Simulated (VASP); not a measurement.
# Nb2Te2S (P-3m1) in VASP: relaxation of cell and atoms with PBE

Aim: the relaxation of cell and atoms of Nb2Te2S with PBE.

All numbers are computed with VASP 6.6.1; they aren't measurements. Logs are shortened: lines on timing, memory, paths and dates and some standing lists are left out, and cuts for length are marked.

## Step 1: The cell of the first run

It takes space group P-3m1 (No. 164, trigonal). Conventional cell: a = 4.387 Å, b = 4.387 Å, c = 7.985 Å, α = 90.00°, β = 90.00°, γ = 120.00°. Within 3.5 Å of Nb (site symmetry 3m) lie 3 S at 2.63 Å and 4 Te at 2.86 to 2.92 Å and 3 Nb at 2.90 Å. Te (site symmetry 3m) has 4 Nb at 2.86 to 2.92 Å and 3 S at 3.33 Å within 3.8 Å. S (site symmetry -3m) has 6 Nb at 2.63 Å and 6 Te at 3.33 Å within 3.5 Å.

The cell was generated, and may not be a known phase.

## Step 2: Relaxation of cell and atoms, PBE

Input file INCAR:

```
SYSTEM = Nb2Te2S
PREC = Accurate
ENCUT = 600
EDIFF = 1E-6
ISMEAR = 0
SIGMA = 0.1
LREAL = .False.
LASPH = .True.
NELM = 60
ALGO = Normal
ISIF = 3
LWAVE = .False.
LCHARG = .False.
GGA = PE
IBRION = 2
NSW = 100
EDIFFG = -0.01
```

Input file KPOINTS:

```
regular mesh
0
Gamma
  12 12 6
  0 0 0
```

Input file POSCAR:

```
Nb2Te2S
1.0
    4.3865460094      0.0000000000      0.0000000000
   -2.1932730047      3.7988602790      0.0000000000
    0.0000000000      0.0000000000      7.9846257911
Nb Te S
2 2 1
Direct
    0.3333333333      0.6666666667      0.0886199390
    0.6666666667      0.3333333333      0.9113800610
    0.3333333333      0.6666666667      0.7298657606
    0.6666666667      0.3333333333      0.2701342394
    0.0000000000      0.0000000000      0.0000000000
```

Potentials or basis: VASP PAW PBE potentials, release 64 (Nb_sv, Te, S).

The run is started by

```sh
> cat potpaw_PBE.64/Nb_sv/POTCAR potpaw_PBE.64/Te/POTCAR potpaw_PBE.64/S/POTCAR > POTCAR
> mpirun -np 1 vasp_std > vasp.out
```

OUTCAR:

```text
SYSTEM = Nb2Te2S
   PREC = Accurate
   ENCUT = 600
   EDIFF = 1E-6
   ISMEAR = 0
   LREAL = .False.
   LASPH = .True.
   NELM = 60
   ISIF = 3
   GGA = PE
   IBRION = 2
   NSW = 100
   EDIFFG = -0.01

 ion  position               nearest neighbor table
   1  0.333  0.667  0.089-   5 2.63   5 2.63   5 2.63   3 2.86   2 2.90   2 2.90   2 2.90   4 2.92
                             4 2.92   4 2.92
   2  0.667  0.333  0.911-   5 2.63   5 2.63   5 2.63   4 2.86   1 2.90   1 2.90   1 2.90   3 2.92
                             3 2.92   3 2.92
   3  0.333  0.667  0.730-   1 2.86   2 2.92   2 2.92   2 2.92
   4  0.667  0.333  0.270-   2 2.86   1 2.92   1 2.92   1 2.92
   5  0.000  0.000  0.000-   1 2.63   2 2.63   1 2.63   2 2.63   2 2.63   1 2.63

  LATTYP: Found a hexagonal cell.
 ALAT       =     4.3865460094
 C/A-ratio  =     1.8202535147

  Lattice vectors:

 A1 = (   4.3865460094,   0.0000000000,   0.0000000000)
 A2 = (  -2.1932730047,   3.7988602790,   0.0000000000)
 A3 = (   0.0000000000,   0.0000000000,   7.9846257911)

Analysis of symmetry for initial positions (statically):
=====================================================================
 Subroutine PRICEL returns:
 Original cell was already a primitive cell.

 Routine SETGRP: Setting up the symmetry group for a
 hexagonal supercell.

 Subroutine GETGRP returns: Found 12 space group operations
 (whereof 12 operations were pure point group operations)
 out of a pool of 24 trial point group operations.

The static configuration has the point symmetry D_3d.

Analysis of symmetry for dynamics (positions and initial velocities):
=====================================================================
 Subroutine PRICEL returns:
 Original cell was already a primitive cell.

 Routine SETGRP: Setting up the symmetry group for a
 hexagonal supercell.

 Subroutine GETGRP returns: Found 12 space group operations
 (whereof 12 operations were pure point group operations)
 out of a pool of 24 trial point group operations.

The dynamic configuration has the point symmetry D_3d.

 Subroutine INISYM returns: Found 12 space group operations
 (whereof 12 operations are pure point group operations),
 and found     1 'primitive' translations

----------------------------------------------------------------------------------------

                                     Primitive cell

  volume of cell :     133.0548

  direct lattice vectors                    reciprocal lattice vectors
     4.386546009  0.000000000  0.000000000     0.227969796  0.131618423  0.000000000
    -2.193273005  3.798860279  0.000000000     0.000000000  0.263236846  0.000000000
     0.000000000  0.000000000  7.984625791     0.000000000  0.000000000  0.125240685

  length of vectors
     4.386546009  4.386546009  7.984625791     0.263236846  0.263236846  0.125240685

  position of ions in fractional coordinates (direct lattice)
     0.333333333  0.666666667  0.088619939
     0.666666667  0.333333333  0.911380061
     0.333333333  0.666666667  0.729865761
     0.666666667  0.333333333  0.270134239
     0.000000000  0.000000000  0.000000000

  ion indices of the primitive-cell ions
   primitive index   ion index
                 1           1
                 2           2
                 3           3
                 4           4
                 5           5

----------------------------------------------------------------------------------------

 KPOINTS: regular mesh

Automatic generation of k-mesh.
 Grid dimensions read from file:
 generate k-points for:   12   12    6

 Generating k-lattice:

  Cartesian coordinates                     Fractional coordinates (reciprocal lattice)
     0.018997483  0.010968202  0.000000000     0.083333333  0.000000000  0.000000000
     0.000000000  0.021936404  0.000000000     0.000000000  0.083333333  0.000000000
     0.000000000  0.000000000  0.020873447     0.000000000  0.000000000  0.166666667

  Length of vectors
     0.021936404  0.021936404  0.020873447

  Shift w.r.t. Gamma in fractional coordinates (k-lattice)
     0.000000000  0.000000000  0.000000000

 Subroutine IBZKPT returns following result:
 ===========================================

 Found    100 irreducible k-points:

 Following reciprocal coordinates:
            Coordinates               Weight
  0.000000  0.000000  0.000000      1.000000
  0.083333  0.000000  0.000000      6.000000
  0.166667  0.000000  0.000000      6.000000
  0.250000  0.000000  0.000000      6.000000
  0.333333  0.000000  0.000000      6.000000
  0.416667  0.000000  0.000000      6.000000
[... 16 lines left out ...]
  0.166667  0.000000  0.166667      6.000000
  0.000000  0.166667  0.166667      6.000000
 [... further k-points ...]
   k-points           NKPTS =    100   k-points in BZ     NKDIM =    100   number of bands    NBANDS=     26
   number of dos      NEDOS =    301   number of ions     NIONS =      5
   total plane-waves  NPLWV =  82944
   dimension x,y,z NGX =    36 NGY =   36 NGZ =   64
   dimension x,y,z NGXF=    72 NGYF=   72 NGZF=  128
   ions per type =               2   2   1
   NGX,Y,Z   is equivalent  to a cutoff of  13.64, 13.64, 13.33 a.u.
   NGXF,Y,Z  is equivalent  to a cutoff of  27.29, 27.29, 26.65 a.u.
 SYSTEM =  Nb2Te2S
   PREC   = accura    normal or accurate (medium, high low for compatibility)
   ISTART =      0    job   : 0-new  1-cont  2-samecut
   ICHARG =      2    charge: 1-file 2-atom 10-const
   ISPIN  =      1    spin polarized calculation?
   LNONCOLLINEAR =      F non collinear calculations
   LSORBIT =      F    spin-orbit coupling
   LASPH  =      T    aspherical Exc in radial PAW
   ENCUT  =  600.0 eV  44.10 Ry    6.64 a.u.   8.76  8.76 15.95*2*pi/ulx,y,z
   NELM   =     60;   NELMIN=  2; NELMDL= -5     # of ELM steps
   EDIFF  = 0.1E-05   stopping-criterion for ELM
   LREAL  =      F    real-space projection
   EDIFFG = -.1E-01   stopping-criterion for IOM
   NSW    =    100    number of steps for IOM
   IBRION =      2    ionic relax: 0-MD 1-quasi-New 2-CG
   NFREE  =      1    steps in history (QN), initial steepest desc. (CG)
   ISIF   =      3    stress and relaxation
   ISYM   =      2    0-nonsym 1-usesym 2-fastsym
   POTIM  = 0.5000    time-step for ionic-motion
   TEBEG  =    0.0;   TEEND  =   0.0 temperature during run
   PSTRESS=    0.0 pullay stress
   NELECT =      44.0000    total number of electrons
   NUPDOWN=      -1.0000    fix difference up-down
   EMIN   =  10.00;   EMAX   =-10.00  energy-range for DOS
   EFERMI =   0.00;   METHOD = LEGACY
   ISMEAR =     0;   SIGMA  =   0.10  broadening in eV -4-tet -1-fermi 0-gaus
   EFERMI_NEDOS =   21; number of points for ismear=-14 and -15
   IALGO  =     38    algorithm
   IMIX   =      4    mixing-type and parameters
     AMIX     =   0.40;   BMIX     =  1.00
     AMIX_MAG =   1.60;   BMIX_MAG =  1.00
  volume/ion in A,a.u.               =      26.61       179.58
  Fermi-wavevector in a.u.,A,eV,Ry     =   1.132093  2.139346 17.437704  1.281635
  Thomas-Fermi vector in A             =   2.268794
   LORBIT       =      0    0 simple, 1 ext, 2 COOP (PROOUT), +10 PAW based schemes
   GGA     = PE    functional components
   LHFCALC =     F    Hartree Fock is set to
   AEXX    =    0.0000 exact exchange contribution
   IVDW    =     0    specifies the selected vdW correction
   LEPSILON=     F    determine dielectric tensor
   LRPA    =     F    only Hartree local field effects (RPA)
 conjugate gradient relaxation of ions
 non-spin polarized calculation
 Gauss-broadening in eV      SIGMA  =   0.10
  energy-cutoff  :      600.00
  volume of cell :      133.05
 maximum number of plane-waves:      4484
   NGX = 17   NGY = 17   NGZ = 31

--------------------------------------- Ionic step        1  -------------------------------------------

 number of electron      44.0000001 magnetization

 Free energy of the ion-electron system (eV)
  ---------------------------------------------------
  ext. energy  EPLUGINS =         0.00000000
  ---------------------------------------------------
  free energy    TOTEN  =       -33.93824350 eV

  energy without entropy =      -33.93663322  energy(sigma->0) =      -33.93743836

------------------------ aborting loop because EDIFF is reached ----------------------------------------

  FORCE on cell =-STRESS in cart. coord.  units (eV):
  Direction    XX          YY          ZZ          XY          YZ          ZX
  --------------------------------------------------------------------------------------
  -------------------------------------------------------------------------------------
  Total       -0.1304037     -0.1304037      0.0873679      0.0000000     -0.0000000      0.0000000
  in kB       -1.5702543     -1.5702543      1.0520394      0.0000000     -0.0000000      0.0000000
  external PRESSURE =      -0.6961564 kB  Pullay stress =       0.0000000 kB
[... 98 lines left out ...]
  FREE ENERGIE OF THE ION-ELECTRON SYSTEM (eV)
  ---------------------------------------------------
  free  energy   TOTEN  =       -33.9384355894 eV

  energy  without entropy=      -33.9367946254  energy(sigma->0) =      -33.93761511

[... ionic steps 4 to 14 ...]

--------------------------------------- Ionic step       15  -------------------------------------------

 number of electron      44.0000001 magnetization

------------------------ aborting loop because EDIFF is reached ----------------------------------------

  FORCE on cell =-STRESS in cart. coord.  units (eV):
  Direction    XX          YY          ZZ          XY          YZ          ZX
  --------------------------------------------------------------------------------------
  -------------------------------------------------------------------------------------
  Total       -0.0328062     -0.0328062      0.1108665      0.0000000      0.0000000      0.0000000
  in kB       -0.3929913     -0.3929913      1.3280873      0.0000000      0.0000000      0.0000000
  external PRESSURE =       0.1807016 kB  Pullay stress =       0.0000000 kB
[... 63 lines left out ...]
  energy  without entropy=      -33.9376096991  energy(sigma->0) =      -33.93845631

--------------------------------------- Ionic step       17  -------------------------------------------

 number of electron      44.0000001 magnetization

 Free energy of the ion-electron system (eV)
  ---------------------------------------------------
  ext. energy  EPLUGINS =         0.00000000
  ---------------------------------------------------
  free energy    TOTEN  =       -33.93951841 eV

  energy without entropy =      -33.93784177  energy(sigma->0) =      -33.93868009

 E-fermi :   6.2608     XC(G=0):  -9.4619

 val. band max:        6.2388929433   @ k =   0.3333   0.3333   0.3333
 cond. band min:       6.2759157287   @ k =   0.3333   0.3333   0.1667
 fundamental gap:      0.0370227854
 Fermi energy:         6.2607667239

 k-point     1 :       0.0000    0.0000    0.0000
  band No.  band energies     occupation
      1     -48.7632      2.00000
      2     -48.6258      2.00000
      3     -24.9470      2.00000
      4     -24.9470      2.00000
      5     -24.9399      2.00000
      6     -24.7679      2.00000
[... 685 lines left out ...]
     25       8.5461      0.00000
     26       8.7290      0.00000

 [... further k-points ...]

------------------------ aborting loop because EDIFF is reached ----------------------------------------

  FORCE on cell =-STRESS in cart. coord.  units (eV):
  Direction    XX          YY          ZZ          XY          YZ          ZX
  --------------------------------------------------------------------------------------
  -------------------------------------------------------------------------------------
  Total       -0.0430558     -0.0430558      0.0269341      0.0000000     -0.0000000      0.0000000
  in kB       -0.5130573     -0.5130573      0.3209488      0.0000000     -0.0000000      0.0000000
  external PRESSURE =      -0.2350553 kB  Pullay stress =       0.0000000 kB
[... 20 lines left out ...]
  FREE ENERGIE OF THE ION-ELECTRON SYSTEM (eV)
  ---------------------------------------------------
  free  energy   TOTEN  =       -33.9395184075 eV

  energy  without entropy=      -33.9378417696  energy(sigma->0) =      -33.93868009

 reached required accuracy - stopping structural energy minimisation
```

Wall time 25 min (1 thread of Intel Xeon 6975P-C (Granite Rapids), shared host); peak memory 0.62 GiB.

Results:

```yaml
Free_energy: -33.9395 eV
Relaxed_volume: 26.89 Å³/atom
Relaxed_cell: a = 4.384 Å, b = 4.384 Å, c = 8.080 Å, α = 90.00°, β = 90.00°, γ = 120.00°
Space_group_after_relaxing_to_0.1_Å: P-3m1 (No. 164)
Energy_gained_by_relaxing: 0.3 meV/atom
Ionic_steps: 17
Pressure_after_relaxing: 0.0 GPa
Largest_force_after_relaxing: 0.008 eV/Å
Band_gap_on_the_k_mesh: zero (bands 22 and 23 overlap by 0.07 eV)
```

Forces in eV/Å, atoms in the order of the input:
```
Nb   0.000  0.000  0.006
Nb   0.000  0.000 -0.006
Te   0.000  0.000  0.008
Te   0.000  0.000 -0.008
S    0.000  0.000  0.000
```

Stress tensor (GPa, compression positive):
```
-0.05  0.00  0.00
 0.00 -0.05  0.00
 0.00  0.00  0.03
```

The path:
```tsv
step	energy change (eV)	largest force (eV/Å)	pressure (GPa)	volume (Å³)
1	0.0000	0.0208	-0.07	133.05
2	-0.0002	0.0084	0.13	132.83
3	-0.0002	0.0107	0.11	132.87
4	-0.0003	0.0241	0.06	133.05
5	-0.0002	0.0551	-0.06	133.29
6	-0.0003	0.0360	-0.01	133.15
7	-0.0003	0.0321	-0.01	133.12
8	-0.0003	0.0277	0.00	133.09
9	-0.0003	0.0255	0.01	133.07
10	-0.0004	0.0239	0.03	133.17
11	-0.0004	0.0544	-0.01	133.47
12	-0.0005	0.0317	-0.01	133.34
13	-0.0005	0.0319	0.00	133.38
14	-0.0006	0.0343	0.03	133.50
15	-0.0008	0.0389	0.02	133.75
16	-0.0011	0.0476	0.05	134.23
17	-0.0013	0.0081	-0.02	134.45
```

Final structure:
```yaml
crystal:
  lattice:
    - [4.38358, 0.00000, 0.00000]
    - [-2.19179, 3.79629, 0.00000]
    - [0.00000, 0.00000, 8.07957]
  atoms:
    - { symbol: Nb, position: [0.33333, 0.66667, 0.08743] }
    - { symbol: Nb, position: [0.66667, 0.33333, 0.91257] }
    - { symbol: Te, position: [0.33333, 0.66667, 0.73273] }
    - { symbol: Te, position: [0.66667, 0.33333, 0.26727] }
    - { symbol: S, position: [0.00000, 0.00000, 0.00000] }
```

Levels at points of the mesh, in eV from the Fermi level:
```
           k point  band 18  band 19  band 20  band 21  band 22  band 23  band 24  band 25  band 26
(0.00, 0.00, 0.00)    -1.17    -0.84    -0.84    -0.80    -0.80     2.09     2.17     2.28     2.28
(0.50, 0.00, 0.00)    -1.93    -1.84    -1.39    -1.12    -1.01     0.96     1.25     2.13     2.44
(0.00, 0.00, 0.50)    -1.44    -0.92    -0.92    -0.73    -0.73     1.47     2.03     2.30     2.30
(0.50, 0.00, 0.50)    -2.04    -1.70    -1.27    -1.17    -1.01     1.09     1.19     2.03     2.49
```

Caveat: spin-orbit coupling is left out, which moves the levels of the heavy elements; this functional lacks dispersion, which binds layers or chains, so the pressure and a relaxed spacing across them are unreliable.

The gap in the log of VASP goes by the Fermi energy; the results here count the filled bands.